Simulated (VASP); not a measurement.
# La (Pm-3m) in VASP: a series of runs

The runs below take La through single point, with revPBE.

Program: VASP 6.6.1. These are calculated values, not measurements. Logs are shortened: lines on timing, memory, paths and dates and some standing lists are left out, and cuts for length are marked.

### Step 1. The cell of the first run

Symmetry: Pm-3m, No. 221, cubic system. Conventional cell: a = 3.322 Å, b = 3.322 Å, c = 3.322 Å, α = 90.00°, β = 90.00°, γ = 90.00°. La (site symmetry m-3m) has 6 La at 3.32 Å within 4.4 Å.

This isn't the form of La at room conditions, which is double hcp.

### Step 2. Single point, revPBE (36.67 Å³/atom)

INCAR reads:

```
PREC = Accurate ; ENCUT = 500
EDIFF = 1E-6 ; ISMEAR = -1
SIGMA = 0.1 ; LREAL = False
LASPH = True ; NELM = 200
ALGO = Normal ; ISIF = 2
LWAVE = False ; LCHARG = False
GGA = RE ; NBANDS = 12
GGA_COMPAT = False ; LMAXMIX = 6
```

KPOINTS reads:

```
regular mesh
0
Gamma
  15 15 15
```

POSCAR reads:

```
La
1.0
    3.3221874679      0.0000000000      0.0000000000
    0.0000000000      3.3221874679      0.0000000000
    0.0000000000      0.0000000000      3.3221874679
La
1
Direct
    0.0000000000      0.0000000000      0.0000000000
```

Potentials or basis: VASP PAW PBE potentials, release 64 (La).

The run is started by

```console
$ cat potpaw_PBE.64/La/POTCAR > POTCAR
$ mpirun -np 1 vasp_std > vasp.out
```

OUTCAR:

```text
PREC = Accurate
   ENCUT = 500
   EDIFF = 1E-6
   ISMEAR = -1
   LREAL = False
   LASPH = True
   NELM = 200
   ISIF = 2
   GGA = RE

 ion  position               nearest neighbor table
   1  0.000  0.000  0.000-

  LATTYP: Found a simple cubic cell.
 ALAT       =     3.3221874679

  Lattice vectors:

 A1 = (   3.3221874679,   0.0000000000,   0.0000000000)
 A2 = (   0.0000000000,   3.3221874679,   0.0000000000)
 A3 = (   0.0000000000,   0.0000000000,   3.3221874679)

Analysis of symmetry for initial positions (statically):
=====================================================================
 Subroutine PRICEL returns:
 Original cell was already a primitive cell.

 Routine SETGRP: Setting up the symmetry group for a
 simple cubic supercell.

 Subroutine GETGRP returns: Found 48 space group operations
 (whereof 48 operations were pure point group operations)
 out of a pool of 48 trial point group operations.

The static configuration has the point symmetry O_h .

Analysis of symmetry for dynamics (positions and initial velocities):
=====================================================================
 Subroutine PRICEL returns:
 Original cell was already a primitive cell.

 Routine SETGRP: Setting up the symmetry group for a
 simple cubic supercell.

 Subroutine GETGRP returns: Found 48 space group operations
 (whereof 48 operations were pure point group operations)
 out of a pool of 48 trial point group operations.

The dynamic configuration has the point symmetry O_h .

 Subroutine INISYM returns: Found 48 space group operations
 (whereof 48 operations are pure point group operations),
 and found     1 'primitive' translations

----------------------------------------------------------------------------------------

                                     Primitive cell

  volume of cell :      36.6667

  direct lattice vectors                    reciprocal lattice vectors
     3.322187468  0.000000000  0.000000000     0.301006493  0.000000000  0.000000000
     0.000000000  3.322187468  0.000000000     0.000000000  0.301006493  0.000000000
     0.000000000  0.000000000  3.322187468     0.000000000  0.000000000  0.301006493

  length of vectors
     3.322187468  3.322187468  3.322187468     0.301006493  0.301006493  0.301006493

  position of ions in fractional coordinates (direct lattice)
     0.000000000  0.000000000  0.000000000

  ion indices of the primitive-cell ions
   primitive index   ion index
                 1           1

----------------------------------------------------------------------------------------

 KPOINTS: regular mesh

Automatic generation of k-mesh.
 Grid dimensions read from file:
 generate k-points for:   15   15   15

 Generating k-lattice:

  Cartesian coordinates                     Fractional coordinates (reciprocal lattice)
     0.020067100  0.000000000  0.000000000     0.066666667  0.000000000  0.000000000
     0.000000000  0.020067100  0.000000000     0.000000000  0.066666667  0.000000000
     0.000000000  0.000000000  0.020067100     0.000000000  0.000000000  0.066666667

  Length of vectors
     0.020067100  0.020067100  0.020067100

  Shift w.r.t. Gamma in fractional coordinates (k-lattice)
     0.000000000  0.000000000  0.000000000

 Subroutine IBZKPT returns following result:
 ===========================================

 Found    120 irreducible k-points:

 Following reciprocal coordinates:
            Coordinates               Weight
  0.000000  0.000000  0.000000      1.000000
  0.066667  0.000000  0.000000      6.000000
  0.133333  0.000000  0.000000      6.000000
  0.200000  0.000000  0.000000      6.000000
  0.266667  0.000000  0.000000      6.000000
  0.333333  0.000000  0.000000      6.000000
[... 16 lines left out ...]
  0.266667  0.200000  0.000000     24.000000
  0.333333  0.200000  0.000000     24.000000
 [... further k-points ...]
   k-points           NKPTS =    120   k-points in BZ     NKDIM =    120   number of bands    NBANDS=     12
   number of dos      NEDOS =    301   number of ions     NIONS =      1
   total plane-waves  NPLWV =  13824
   dimension x,y,z NGX =    24 NGY =   24 NGZ =   24
   dimension x,y,z NGXF=    48 NGYF=   48 NGZF=   48
   ions per type =               1
   NGX,Y,Z   is equivalent  to a cutoff of  12.01, 12.01, 12.01 a.u.
   NGXF,Y,Z  is equivalent  to a cutoff of  24.02, 24.02, 24.02 a.u.
 SYSTEM =  unknown system
   PREC   = accura    normal or accurate (medium, high low for compatibility)
   ISTART =      0    job   : 0-new  1-cont  2-samecut
   ICHARG =      2    charge: 1-file 2-atom 10-const
   ISPIN  =      1    spin polarized calculation?
   LNONCOLLINEAR =      F non collinear calculations
   LSORBIT =      F    spin-orbit coupling
   LASPH  =      T    aspherical Exc in radial PAW
   ENCUT  =  500.0 eV  36.75 Ry    6.06 a.u.   6.06  6.06  6.06*2*pi/ulx,y,z
   NELM   =    200;   NELMIN=  2; NELMDL= -5     # of ELM steps
   EDIFF  = 0.1E-05   stopping-criterion for ELM
   LREAL  =      F    real-space projection
   EDIFFG = 0.1E-04   stopping-criterion for IOM
   NSW    =      0    number of steps for IOM
   IBRION =     -1    ionic relax: 0-MD 1-quasi-New 2-CG
   NFREE  =      0    steps in history (QN), initial steepest desc. (CG)
   ISIF   =      2    stress and relaxation
   ISYM   =      2    0-nonsym 1-usesym 2-fastsym
   POTIM  = 0.5000    time-step for ionic-motion
   TEBEG  =    0.0;   TEEND  =   0.0 temperature during run
   PSTRESS=    0.0 pullay stress
   NELECT =      11.0000    total number of electrons
   NUPDOWN=      -1.0000    fix difference up-down
   EMIN   =  10.00;   EMAX   =-10.00  energy-range for DOS
   EFERMI =   0.00;   METHOD = LEGACY
   ISMEAR =    -1;   SIGMA  =   0.10  broadening in eV -4-tet -1-fermi 0-gaus
   EFERMI_NEDOS =   21; number of points for ismear=-14 and -15
   IALGO  =     38    algorithm
   IMIX   =      4    mixing-type and parameters
     AMIX     =   0.40;   BMIX     =  1.00
     AMIX_MAG =   1.60;   BMIX_MAG =  1.00
  volume/ion in A,a.u.               =      36.67       247.44
  Fermi-wavevector in a.u.,A,eV,Ry     =   1.095927  2.071002 16.341356  1.201056
  Thomas-Fermi vector in A             =   2.232260
   LORBIT       =      0    0 simple, 1 ext, 2 COOP (PROOUT), +10 PAW based schemes
   GGA     = RE    functional components
   LHFCALC =     F    Hartree Fock is set to
   AEXX    =    0.0000 exact exchange contribution
   IVDW    =     0    specifies the selected vdW correction
   LEPSILON=     F    determine dielectric tensor
   LRPA    =     F    only Hartree local field effects (RPA)
 non-spin polarized calculation
  energy-cutoff  :      500.00
  volume of cell :       36.67
 maximum number of plane-waves:       948
   NGX = 13   NGY = 13   NGZ = 13

 number of electron      11.0000001 magnetization

 Free energy of the ion-electron system (eV)
  ---------------------------------------------------
  ext. energy  EPLUGINS =         0.00000000
  ---------------------------------------------------
  free energy    TOTEN  =        -4.12085473 eV

  energy without entropy =       -4.05342437  energy(sigma->0) =       -4.08713955

 E-fermi :   7.9103     XC(G=0):  -9.4966

 val. band max:        7.9043354631   @ k =   0.4667   0.2667   0.0000
 cond. band min:       7.9128430231   @ k =   0.4667   0.2000   0.0667
 fundamental gap:      0.0085075600
 Fermi energy:         7.9102834748

 k-point     1 :       0.0000    0.0000    0.0000
  band No.  band energies     occupation
      1     -25.1998      2.00000
      2      -7.9359      2.00000
      3      -7.9359      2.00000
      4      -7.9359      2.00000
      5       5.0759      2.00000
      6       6.8004      1.99997
      7       6.8004      1.99997
      8       9.8046      0.00000
      9       9.8046      0.00000
     10       9.8046      0.00000
     11      10.0098      0.00000
     12      10.0098      0.00000

 k-point     2 :       0.0667    0.0000    0.0000
  band No.  band energies     occupation
      1     -25.1899      2.00000
      2      -8.0337      2.00000
      3      -7.9276      2.00000
      4      -7.9276      2.00000
      5       5.1846      2.00000
      6       6.8282      1.99996
      7       6.9402      1.99988
      8       9.7909      0.00000
      9       9.8098      0.00000
     10       9.8098      0.00000
     11       9.9895      0.00000
     12      10.0131      0.00000

 k-point     3 :       0.1333    0.0000    0.0000
  band No.  band energies     occupation
      1     -25.1617      2.00000
      2      -8.3003      2.00000
      3      -7.9042      2.00000
      4      -7.9042      2.00000
      5       5.4601      2.00000
      6       6.9094      1.99991
      7       7.3695      1.99108
      8       9.7501      0.00000
      9       9.8248      0.00000
     10       9.8248      0.00000
     11       9.9233      0.00000
     12      10.0237      0.00000
[... 286 lines left out ...]
 k-point    23 :       0.2667    0.2000    0.0000
  band No.  band energies     occupation
      1     -24.9916      2.00000
      2      -8.9777      2.00000
      3      -8.5352      2.00000
      4      -7.7645      2.00000
      5       6.7631      1.99998
      6       7.8902      1.09998
      7       8.8947      0.00011
      8       9.4212      0.00000
      9       9.6374      0.00000
     10       9.7896      0.00000
     11       9.9436      0.00000
     12      10.0616      0.00000

 k-point    24 :       0.3333    0.2000    0.0000
  band No.  band energies     occupation
      1     -24.9444      2.00000
      2      -9.3259      2.00000
      3      -8.4875      2.00000
      4      -7.7262      2.00000
      5       7.0229      1.99972
      6       7.8337      1.36505
      7       8.9660      0.00005
      8       9.5005      0.00000
      9       9.7067      0.00000
     10       9.8043      0.00000
     11       9.9788      0.00000
     12      10.0572      0.00000

 [... further k-points ...]

------------------------ aborting loop because EDIFF is reached ----------------------------------------

  FORCE on cell =-STRESS in cart. coord.  units (eV):
  Direction    XX          YY          ZZ          XY          YZ          ZX
  --------------------------------------------------------------------------------------
  -------------------------------------------------------------------------------------
  Total        0.2282708      0.2282708      0.2282708     -0.0000000      0.0000000      0.0000000
  in kB        9.9744423      9.9744423      9.9744423     -0.0000000      0.0000000      0.0000000
  external PRESSURE =       9.9744423 kB  Pullay stress =       0.0000000 kB

 VOLUME and BASIS-vectors are now :
 -----------------------------------------------------------------------------
  energy-cutoff  :      500.00
  volume of cell :       36.67
      direct lattice vectors                 reciprocal lattice vectors
     3.322187468  0.000000000  0.000000000     0.301006493  0.000000000  0.000000000
     0.000000000  3.322187468  0.000000000     0.000000000  0.301006493  0.000000000
     0.000000000  0.000000000  3.322187468     0.000000000  0.000000000  0.301006493

 POSITION                                       TOTAL-FORCE (eV/Angst)
 -----------------------------------------------------------------------------------
      0.00000      0.00000      0.00000         0.000000      0.000000      0.000000
 -----------------------------------------------------------------------------------
    total drift:                               -0.000000      0.000000      0.000000

  FREE ENERGIE OF THE ION-ELECTRON SYSTEM (eV)
  ---------------------------------------------------
  free  energy   TOTEN  =        -4.1208547274 eV

  energy  without entropy=       -4.0534243710  energy(sigma->0) =       -4.08713955
```

Wall time 33 s (1 thread of Intel Xeon 8481C, shared host); peak memory 0.19 GiB.

What came out:

```yaml
Free_energy: -4.1209 eV
Pressure: 1.0 GPa
Band_gap_on_the_k_mesh: zero (an odd number of electrons rules out a gap without spin polarisation)
```

Levels at points of the mesh, in eV from the Fermi level:
| k point | band 3 | band 4 | band 5 | band 6 | band 7 | band 8 |
| --- | --- | --- | --- | --- | --- | --- |
| (0.00, 0.00, 0.00) | -15.85 | -15.85 | -2.83 | -1.11 | -1.11 | 1.89 |

Caveat: the PAW data sets were made with another functional, which shifts forces and pressure a little; spin-orbit coupling is left out, which moves the levels of the heavy elements.

### Step 3. Single point, revPBE (41.25 Å³/atom)

This run uses another cell than the first one, of 41.25 Å³/atom.

INCAR reads:

```
ALGO = Normal
EDIFF = 1E-6
ENCUT = 500
GGA = RE
GGA_COMPAT = F
ISIF = 2
ISMEAR = -1
LASPH = T
LCHARG = T
LELF = T
LMAXMIX = 6
LREAL = F
LVHAR = T
LWAVE = F
NBANDS = 12
NELM = 200
PREC = Accurate
SIGMA = 0.1
```

KPOINTS reads:

```
k-points
0
Gamma
  15 15 15
```

POSCAR reads:

```
La
1.0
    3.4552142046      0.0000000000      0.0000000000
    0.0000000000      3.4552142046      0.0000000000
    0.0000000000      0.0000000000      3.4552142046
La
1
Direct
    0.0000000000      0.0000000000      0.0000000000
```

Potentials or basis: VASP PAW PBE potentials, release 64 (La).

The run is started by

```console
$ cat potpaw_PBE.64/La/POTCAR > POTCAR
$ mpirun -np 1 vasp_std > vasp.out
```

Run time: 54 s. Hardware: 1 thread of Intel Xeon 8481C, shared host; peak memory 0.21 GiB.

The run converged. Its results:

- Free energy: -4.1129 eV
- Pressure: -1.4 GPa
- Band gap on the k mesh: zero (an odd number of electrons rules out a gap without spin polarisation)

Levels at points of the mesh, in eV from the Fermi level:
```csv
k point,band 3,band 4,band 5,band 6,band 7,band 8
"(0.00, 0.00, 0.00)",-16.20,-16.20,-2.90,-0.93,-0.93,1.65
```

Caveat: the PAW data sets were made with another functional, which shifts forces and pressure a little; spin-orbit coupling is left out, which moves the levels of the heavy elements.

The gap in the log of VASP goes by the Fermi energy; the results here count the filled bands.